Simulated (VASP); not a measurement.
A run of VASP 6.6.1 is set up as follows.

Contents of INCAR:

```
SYSTEM = SrCl2
PREC     = Accurate       ! precision mode
ENCUT    = 500            ! plane-wave cutoff, eV
EDIFF    = 1E-6           ! SCF threshold, eV
ISMEAR   = -5             ! smearing method
SIGMA    = 0.1            ! smearing width, eV
LREAL    = .False.        ! projectors in reciprocal space
LASPH    = .True.         ! aspherical terms in the spheres
NELM     = 120            ! most SCF steps
ALGO     = Normal         ! electronic algorithm
ISIF     = 2              ! what is computed and relaxed
LWAVE    = .False.        ! write WAVECAR
LCHARG   = .True.         ! write CHGCAR
GGA      = PE             ! functional
LELF     = .True.         ! ELF
LVHAR    = .True.       
NBANDS   = 19             ! bands
GGA_COMPAT= .False.
```

The input KPOINTS:

```
Automatic mesh
0
Gamma
  6 6 4
  0 0 0
```

File POSCAR:

```
SrCl2
1.0
    4.4072489055      0.0000000000      0.0000000000
   -2.2036244528      3.8167895130      0.0000000000
    0.0000000000      0.0000000000      5.5960650195
Sr Cl
1 2
Direct
    0.0000000000      0.0000000000      0.0000000000
    0.3333333333      0.6666666667      0.2486950203
    0.6666666667      0.3333333333      0.7513049797
```

Potentials or basis: VASP PAW PBE potentials, release 64 (Sr_sv, Cl).

Launch:

```bash
$ cat potpaw_PBE.64/Sr_sv/POTCAR potpaw_PBE.64/Cl/POTCAR > POTCAR
$ mpirun -np 1 vasp_std > vasp.out
```

(1) Estimate the pressure.

(2) What does it give for the band gap on the k mesh?

(3) Estimate the largest force.

Answers

(1) 1.3 GPa.

(2) 5.16 eV.

(3) 0.024 eV/Å.

The PBE single point behind this (3 atoms in its input) took 58 s of wall time on one MPI rank of Intel Xeon 8259CL. The host was shared with other jobs, which can slow a run.
